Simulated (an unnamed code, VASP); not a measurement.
# One calculation of SiS2, two programs

```
CELL_PARAMETERS angstrom
-2.78200 4.77250 2.77600
2.78200 -4.77250 2.77600
2.78200 4.77250 -2.77600
ATOMIC_POSITIONS crystal
Si 0.75000 0.75000 0.00000
Si 0.25000 0.25000 0.00000
S 0.11820 0.20880 0.32700
S 0.88180 0.79120 0.67300
S 0.61820 0.29120 0.90940
S 0.38180 0.70880 0.09060
```

Alike in both runs: task electric field gradients; functional r2SCAN; k mesh 8 × 8 × 8; occupations fermi-dirac, width 0.01 eV; no spin polarisation.

```csv
,VASP,unnamed code
version,VASP 6.6.1,unnamed code
potentials or method,"VASP PAW PBE potentials, release 64 (Si, S)","plane-wave PAW, scalar-relativistic"
plane-wave cutoff (eV),440,500
valence electrons in the cell,32,32
```

|  | VASP | unnamed code | unnamed code less VASP |
| --- | --- | --- | --- |
| gap on the k mesh at the Fermi level (eV) | 3.22 | 3.20 | -0.013 |
| pressure (GPa) | 0.3 | 0.5 | +0.23 |
| traceless stress, the component that is largest in VASP (GPa) | -0.56 | -0.54 | +0.025 |
| rms of the force components (eV/Å) | 0.021 | 0.004 | -0.0163 |
| size of Vzz on the site where it differs most (V/Å²) | 122.2 | 126.5 | +4.22 |

VASP's potentials were made for PBE, not for r2SCAN. Atom by atom the forces differ by 0.023 eV/Å (rms over components). The functional is the same, so the differences come from potentials, cutoffs and numerics.

Run times:

- unnamed code: 103 s of wall time on 1 thread of an Arm Neoverse N1, started by `dft run input.yaml --threads 1 --pin off --max-ram 3072MiB --backend cpu --events-out ev --progress --plain --runs-dir out`.

Each run was timed once on a host shared with other jobs, which can slow it. A run may also have computed things that aren't shown. The unnamed code was a development build. These times show the scale of the cost.
